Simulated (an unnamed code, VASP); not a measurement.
**ZnSe: VASP beside the unnamed code**

```
CELL_PARAMETERS angstrom
4.06540 0.00000 0.00000
-2.03270 3.52074 0.00000
0.00000 0.00000 18.01250
ATOMIC_POSITIONS crystal
Zn 0.33333 0.66667 0.26405
Zn 0.88889 0.44444 0.50312
Se 0.66667 0.33333 0.24983
Se 0.55556 0.77778 0.48890
```

Alike in both runs: task single point; functional PBE; dispersion D3(BJ); k mesh 9 × 9 × 1; occupations gaussian, width 0.05 eV; no spin polarisation.

```csv
,VASP,unnamed code
version,VASP 6.6.1,unnamed code
potentials or method,"VASP PAW PBE potentials, release 64 (Zn, Se)","scalar-relativistic, plane waves, PAW"
plane-wave cutoff (eV),400,420
valence electrons in the cell,36,56
```

```tsv
	VASP	unnamed code	unnamed code less VASP
gap on the k mesh at the Fermi level (eV)	1.27	1.27	-0.002
least direct gap on the mesh (eV)	1.27	1.27	-0.002
rms of the force components (eV/Å)	0.044	0.043	-0.0013
```

VASP's potentials hold 36 valence electrons a cell and the unnamed code's 56, so a difference there can come from the potentials and not from the codes.

How long it took:

|  | VASP | unnamed code |
| --- | --- | --- |
| wall time | not given | 32 s |
| run on | 1 core | 1 thread |
| processor | Intel Xeon 8259CL | Arm Neoverse V1 |
| launch command | `mpirun -np 1 vasp_std > vasp.out` | `dft run input.yaml --threads 1 --pin off --max-ram 3072MiB --backend cpu --events-out ev --progress --plain --runs-dir out` |

Each run was timed once on a shared host, so it is rough. A run may also have computed things that aren't shown. The unnamed code was a development build. These times show the scale of the cost.
